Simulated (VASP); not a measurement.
# LiSb3 (Pm-3m) in VASP: notebook

LiSb3 is run at these levels: PBE; tasks: single point.

Everything below comes from runs of VASP 6.6.1. Logs are shortened: lines on timing, memory, paths and dates and some standing lists are left out, and cuts for length are marked.

## 1. The cell of the first run

The structure is cubic, space group Pm-3m (No. 221). The conventional cell has a = 5.049 Å, b = 5.049 Å, c = 5.049 Å, α = 90.00°, β = 90.00°, γ = 90.00°. Li (site symmetry m-3m) has 6 Sb at 2.52 Å within 3.3 Å. Sb (site symmetry 4/mmm) has 2 Li at 2.52 Å within 3.3 Å.

## 2. Single point, PBE

INCAR

```
SYSTEM = LiSb3
PREC = Accurate
ENCUT = 750
EDIFF = 1E-6
ISMEAR = -1
SIGMA = 0.01
LREAL = .FALSE.
LASPH = .TRUE.
NELM = 120
ALGO = Normal
ISIF = 2
LWAVE = .FALSE.
LCHARG = .FALSE.
GGA = PE
NBANDS = 17
GGA_COMPAT = .FALSE.
```

KPOINTS

```
regular mesh
0
G
  3 3 3
  0 0 0
```

POSCAR

```
LiSb3
1.0
    5.0494542224      0.0000000000      0.0000000000
    0.0000000000      5.0494542224      0.0000000000
    0.0000000000      0.0000000000      5.0494542224
Li Sb
1 3
Direct
    0.0000000000      0.0000000000      0.0000000000
    0.5000000000      0.0000000000      0.0000000000
    0.0000000000      0.0000000000      0.5000000000
    0.0000000000      0.5000000000      0.0000000000
```

Potentials or basis: VASP PAW PBE potentials, release 64 (Li_sv, Sb).

Started as:

```console
$ cat potpaw_PBE.64/Li_sv/POTCAR potpaw_PBE.64/Sb/POTCAR > POTCAR
$ mpirun -np 1 vasp_std > vasp.out
```

OUTCAR:

```text
SYSTEM = LiSb3
   PREC = Accurate
   ENCUT = 750
   EDIFF = 1E-6
   ISMEAR = -1
   LREAL = .FALSE.
   LASPH = .TRUE.
   NELM = 120
   ISIF = 2
   GGA = PE

 ion  position               nearest neighbor table
   1  0.000  0.000  0.000-   2 2.52   3 2.52   4 2.52   3 2.52   4 2.52   2 2.52
   2  0.500  0.000  0.000-   1 2.52   1 2.52   4 3.57   3 3.57   4 3.57   3 3.57   3 3.57   4 3.57
                             3 3.57   4 3.57
   3  0.000  0.000  0.500-   1 2.52   1 2.52   4 3.57   2 3.57   2 3.57   4 3.57   4 3.57   4 3.57
                             2 3.57   2 3.57
   4  0.000  0.500  0.000-   1 2.52   1 2.52   3 3.57   3 3.57   2 3.57   2 3.57   3 3.57   3 3.57
                             2 3.57   2 3.57

  LATTYP: Found a simple cubic cell.
 ALAT       =     5.0494542224

  Lattice vectors:

 A1 = (   5.0494542224,   0.0000000000,   0.0000000000)
 A2 = (   0.0000000000,   5.0494542224,   0.0000000000)
 A3 = (   0.0000000000,   0.0000000000,   5.0494542224)

Analysis of symmetry for initial positions (statically):
=====================================================================
 Subroutine PRICEL returns:
 Original cell was already a primitive cell.

 Routine SETGRP: Setting up the symmetry group for a
 simple cubic supercell.

 Subroutine GETGRP returns: Found 48 space group operations
 (whereof 48 operations were pure point group operations)
 out of a pool of 48 trial point group operations.

The static configuration has the point symmetry O_h .

Analysis of symmetry for dynamics (positions and initial velocities):
=====================================================================
 Subroutine PRICEL returns:
 Original cell was already a primitive cell.

 Routine SETGRP: Setting up the symmetry group for a
 simple cubic supercell.

 Subroutine GETGRP returns: Found 48 space group operations
 (whereof 48 operations were pure point group operations)
 out of a pool of 48 trial point group operations.

The dynamic configuration has the point symmetry O_h .

 Subroutine INISYM returns: Found 48 space group operations
 (whereof 48 operations are pure point group operations),
 and found     1 'primitive' translations

----------------------------------------------------------------------------------------

                                     Primitive cell

  volume of cell :     128.7459

  direct lattice vectors                    reciprocal lattice vectors
     5.049454222  0.000000000  0.000000000     0.198041205  0.000000000  0.000000000
[... 70 lines left out ...]
   LREAL  =      F    real-space projection
   EDIFFG = 0.1E-04   stopping-criterion for IOM
   NSW    =      0    number of steps for IOM
   IBRION =     -1    ionic relax: 0-MD 1-quasi-New 2-CG
   NFREE  =      0    steps in history (QN), initial steepest desc. (CG)
   ISIF   =      2    stress and relaxation
   ISYM   =      2    0-nonsym 1-usesym 2-fastsym
   POTIM  = 0.5000    time-step for ionic-motion
   TEBEG  =    0.0;   TEEND  =   0.0 temperature during run
   PSTRESS=    0.0 pullay stress
   NELECT =      18.0000    total number of electrons
   NUPDOWN=      -1.0000    fix difference up-down
   EMIN   =  10.00;   EMAX   =-10.00  energy-range for DOS
   EFERMI =   0.00;   METHOD = LEGACY
   ISMEAR =    -1;   SIGMA  =   0.01  broadening in eV -4-tet -1-fermi 0-gaus
   EFERMI_NEDOS =   21; number of points for ismear=-14 and -15
   IALGO  =     38    algorithm
   IMIX   =      4    mixing-type and parameters
     AMIX     =   0.40;   BMIX     =  1.00
     AMIX_MAG =   1.60;   BMIX_MAG =  1.00
  volume/ion in A,a.u.               =      32.19       217.21
  Fermi-wavevector in a.u.,A,eV,Ry     =   0.849678  1.605659  9.822771  0.721953
  Thomas-Fermi vector in A             =   1.965537
   LORBIT       =      0    0 simple, 1 ext, 2 COOP (PROOUT), +10 PAW based schemes
   GGA     = PE    functional components
   LHFCALC =     F    Hartree Fock is set to
   AEXX    =    0.0000 exact exchange contribution
   IVDW    =     0    specifies the selected vdW correction
   LEPSILON=     F    determine dielectric tensor
   LRPA    =     F    only Hartree local field effects (RPA)
 non-spin polarized calculation
  energy-cutoff  :      750.00
  volume of cell :      128.75
 maximum number of plane-waves:      6031
 NGX is ok and might be reduce to    48

 number of electron      18.0000001 magnetization

 Free energy of the ion-electron system (eV)
  ---------------------------------------------------
  ext. energy  EPLUGINS =         0.00000000
  ---------------------------------------------------
  free energy    TOTEN  =       -11.91020862 eV

  energy without entropy =      -11.90248898  energy(sigma->0) =      -11.90634880

 E-fermi :   4.2352     XC(G=0):  -8.2654

 val. band max:        4.1015277675   @ k =   0.3333   0.0000   0.0000
 cond. band min:       4.2470851404   @ k =   0.3333   0.3333   0.0000
 fundamental gap:      0.1455573729
 Fermi energy:         4.2351842635

 k-point     1 :       0.0000    0.0000    0.0000
  band No.  band energies     occupation
      1     -42.3775      2.00000
      2      -6.7682      2.00000
      3      -3.4556      2.00000
      4      -3.4556      2.00000
      5       0.3569      2.00000
      6       0.3569      2.00000
[... 57 lines left out ...]
      4      -4.5787      2.00000
      5      -0.3202      2.00000
      6       1.6763      2.00000
[... 9 lines left out ...]
     16      11.3388      0.00000
     17      11.5202      0.00000

------------------------ aborting loop because EDIFF is reached ----------------------------------------

  FORCE on cell =-STRESS in cart. coord.  units (eV):
  Direction    XX          YY          ZZ          XY          YZ          ZX
  --------------------------------------------------------------------------------------
  -------------------------------------------------------------------------------------
  Total       -0.2663155     -0.2663155     -0.2663155      0.0000000      0.0000000      0.0000000
  in kB       -3.3141616     -3.3141616     -3.3141616      0.0000000      0.0000000      0.0000000
  external PRESSURE =      -3.3141616 kB  Pullay stress =       0.0000000 kB

 VOLUME and BASIS-vectors are now :
 -----------------------------------------------------------------------------
  energy-cutoff  :      750.00
  volume of cell :      128.75
      direct lattice vectors                 reciprocal lattice vectors
     5.049454222  0.000000000  0.000000000     0.198041205  0.000000000  0.000000000
     0.000000000  5.049454222  0.000000000     0.000000000  0.198041205  0.000000000
     0.000000000  0.000000000  5.049454222     0.000000000  0.000000000  0.198041205

 POSITION                                       TOTAL-FORCE (eV/Angst)
 -----------------------------------------------------------------------------------
      0.00000      0.00000      0.00000         0.000000      0.000000      0.000000
      2.52473      0.00000      0.00000         0.000000      0.000000      0.000000
      0.00000      0.00000      2.52473         0.000000      0.000000      0.000000
      0.00000      2.52473      0.00000         0.000000      0.000000      0.000000
 -----------------------------------------------------------------------------------
    total drift:                               -0.000000     -0.000000      0.000000

  FREE ENERGIE OF THE ION-ELECTRON SYSTEM (eV)
  ---------------------------------------------------
  free  energy   TOTEN  =       -11.9102086227 eV

  energy  without entropy=      -11.9024889826  energy(sigma->0) =      -11.90634880
```

OSZICAR:

```text
N       E                     dE             d eps       ncg     rms          rms(c)
DAV:   1     0.843133691837E+02    0.84313E+02   -0.69410E+03   136   0.114E+03
DAV:   2    -0.594313843950E+01   -0.90257E+02   -0.86829E+02   180   0.160E+02
DAV:   3    -0.116255159634E+02   -0.56824E+01   -0.56256E+01   178   0.420E+01
DAV:   4    -0.122494986961E+02   -0.62398E+00   -0.61880E+00   247   0.109E+01
DAV:   5    -0.122547086848E+02   -0.52100E-02   -0.52098E-02   182   0.125E+00    0.336E+00
DAV:   6    -0.119119612618E+02    0.34275E+00   -0.45476E-01   189   0.273E+00    0.146E+00
DAV:   7    -0.119054895788E+02    0.64717E-02   -0.63704E-02   175   0.109E+00    0.626E-01
DAV:   8    -0.119079239588E+02   -0.24344E-02   -0.78133E-03   182   0.408E-01    0.112E-01
DAV:   9    -0.119096887599E+02   -0.17648E-02   -0.13284E-03   166   0.199E-01    0.634E-02
DAV:  10    -0.119101730267E+02   -0.48427E-03   -0.44979E-04   168   0.929E-02    0.195E-02
DAV:  11    -0.119102027907E+02   -0.29764E-04   -0.80969E-05   190   0.455E-02    0.113E-02
DAV:  12    -0.119102090194E+02   -0.62288E-05   -0.95813E-06   166   0.155E-02    0.517E-03
DAV:  13    -0.119102086227E+02    0.39673E-06   -0.36127E-06   198   0.883E-03
   1 F= -.11910209E+02 E0= -.11906349E+02  d E =-.771964E-02
```

Wall time 22 s (1 thread of Intel Xeon 8481C, shared host); peak memory 0.3 GiB.

Results:

```yaml
Free_energy: -11.9102 eV
Pressure: -0.3 GPa
Band_gap_on_the_k_mesh: zero (bands 9 and 10 overlap by 0.82 eV)
```

Caveat: the k points lie up to 0.41 Å⁻¹ apart, too coarse for converged energies and pressures of a metal; spin-orbit coupling is left out, which moves the levels of the heavy elements.

## 3. Single point, PBE

This run uses another cell than the first one, of 25.82 Å³/atom.

INCAR

```
  PREC = Accurate
  ENCUT = 750
  EDIFF = 1E-6
  ISMEAR = -1
  SIGMA = 0.01
  LREAL = F
  LASPH = T
  NELM = 120
  ALGO = Normal
  ISIF = 2
  LWAVE = F
  LCHARG = F
  GGA = PE
  NBANDS = 17
  GGA_COMPAT = F
```

KPOINTS

```
Automatic mesh
0
Gamma
  4 4 4
```

POSCAR

```
LiSb3
1.0
    4.6918381064      0.0000000000      0.0000000000
    0.0000000000      4.6918381064      0.0000000000
    0.0000000000      0.0000000000      4.6918381064
Li Sb
1 3
Direct
    0.0000000000      0.0000000000      0.0000000000
    0.0000000000      0.5000000000      0.5000000000
    0.5000000000      0.0000000000      0.5000000000
    0.5000000000      0.5000000000      0.0000000000
```

Potentials or basis: VASP PAW PBE potentials, release 64 (Li_sv, Sb).

Started as:

```console
$ cat potpaw_PBE.64/Li_sv/POTCAR potpaw_PBE.64/Sb/POTCAR > POTCAR
$ mpirun -np 1 vasp_std > vasp.out
```

Wall time 30 s (1 thread of Intel Xeon (Emerald Rapids), shared host); peak memory 0.25 GiB.

Results (log left out):

| Property | Result |
| --- | --- |
| Free energy | -14.4112 eV |
| Pressure | -0.6 GPa |
| Band gap on the k mesh | zero (bands 9 and 10 overlap by 2.28 eV) |

Levels at points of the mesh, in eV from the Fermi level:
| k point | band 5 | band 6 | band 7 | band 8 | band 9 | band 10 | band 11 | band 12 | band 13 | band 14 |
| --- | --- | --- | --- | --- | --- | --- | --- | --- | --- | --- |
| (0.00, 0.00, 0.00) | -3.98 | -3.98 | -3.98 | 1.00 | 1.02 | 1.02 | 1.02 | 2.79 | 2.79 | 2.79 |
| (0.50, 0.00, 0.00) | -2.85 | -2.85 | -1.33 | -1.33 | -1.03 | -0.79 | -0.52 | 2.69 | 2.69 | 4.18 |
| (0.50, 0.50, 0.00) | -4.66 | -2.31 | -1.24 | -0.82 | -0.82 | -0.71 | -0.71 | 3.04 | 3.81 | 4.27 |
| (0.50, 0.50, 0.50) | -5.89 | -4.42 | -4.42 | -4.42 | 0.71 | 4.06 | 4.06 | 4.49 | 4.49 | 4.49 |

Caveat: spin-orbit coupling is left out, which moves the levels of the heavy elements.

The gap in the log of VASP goes by the Fermi energy; the results here count the filled bands.